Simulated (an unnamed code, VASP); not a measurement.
One calculation of Hf3S5, two programs

The input INCAR:

```
SYSTEM = Hf3S5
PREC = Accurate
ENCUT = 600
EDIFF = 1E-6
ISMEAR = 0
SIGMA = 0.2
LREAL = .FALSE.
LASPH = .TRUE.
NELM = 60
ALGO = Normal
ISIF = 3
LWAVE = .FALSE.
LCHARG = .FALSE.
GGA = PE
IBRION = 2
NSW = 36
EDIFFG = -0.08
```

Contents of KPOINTS:

```
Automatic mesh
0
G
  3 3 3
  0 0 0
```

POSCAR

```
Hf3S5
1.0
    5.7586543800      0.0000000000      0.0000000000
    0.0000000000      5.7586543800      0.0000000000
    0.0000000000      0.0000000000      5.7586543800
Hf S
3 5
Direct
    0.5000000000      0.0000000000      0.0000000000
    0.0000000000      0.5000000000      0.0000000000
    0.0000000000      0.0000000000      0.5000000000
    0.0000000000      0.5000000000      0.5000000000
    0.5000000000      0.0000000000      0.5000000000
    0.5000000000      0.5000000000      0.0000000000
    0.0000000000      0.0000000000      0.0000000000
    0.5000000000      0.5000000000      0.5000000000
```

Input for the unnamed code:

```yaml
crystal:
  lattice:
    - [5.75865438, 0.0, 0.0]
    - [0.0, 5.75865438, 0.0]
    - [0.0, 0.0, 5.75865438]
  atoms:
    - { symbol: Hf, position: [0.5, 0.0, 0.0] }
    - { symbol: Hf, position: [0.0, 0.5, 0.0] }
    - { symbol: Hf, position: [0.0, 0.0, 0.5] }
    - { symbol: S, position: [0.0, 0.5, 0.5] }
    - { symbol: S, position: [0.5, 0.0, 0.5] }
    - { symbol: S, position: [0.5, 0.5, 0.0] }
    - { symbol: S, position: [0.0, 0.0, 0.0] }
    - { symbol: S, position: [0.5, 0.5, 0.5] }
basis:
  ecutwfc: 420
kpoints:
  mp_grid: { grid: [3, 3, 3] }
hamiltonian:
  xc: pbe
scf:
  occupations: { method: gaussian, width: 0.2 }
  lower_state_search: "off"
output:
  forces: true
  stress: true
  eigenvalues: true
relax:
  adjacent_minimum: "off"
  f_tol: 0.08
  max_steps: 16
  cell: { stress_tol: 0.8 }
```

Alike in both runs: task relaxation of cell and atoms; functional PBE; k mesh 3 × 3 × 3; occupations gaussian, width 0.2 eV; no spin polarisation.

```csv
,VASP,unnamed code
version,VASP 6.6.1,unnamed code
potentials or method,"VASP PAW PBE potentials, release 64 (Hf_pv, S)","scalar-relativistic, plane waves, PAW"
plane-wave cutoff (eV),600,420
valence electrons in the cell,60,108
```

|  | VASP | unnamed code | unnamed code less VASP |
| --- | --- | --- | --- |
| gap on the k mesh at the Fermi level, each at its own relaxed structure (eV) | none | none | - |
| relaxed volume (Å³/atom) | 17.72 | 17.84 | +0.116 |
| relaxed length of the cell vector where the two differ most in proportion (Å) | 5.215 | 5.226 | +0.0114 |

A gap of «none» marks a metal or a gap that the smearing closes. VASP's potentials hold 60 valence electrons a cell and the unnamed code's 108, so a difference there can come from the potentials and not from the codes.

The k mesh is coarse, so the values compare programs but aren't converged. Neither program's run includes spin-orbit coupling. Noted on VASP's run: the volume moved by over 15 %.

How long it took:

- unnamed code: 21 s of wall time on 1 thread of an Arm Neoverse V2, started by `dft run input.yaml --threads 1 --pin off --max-ram 2560MiB --backend cpu --events-out ev --progress --plain --runs-dir out`.

Each time is that of a single run on a host shared with other jobs, which can slow it. The unnamed code's time covers its whole relaxation, of 5 steps. The unnamed code was a development build.
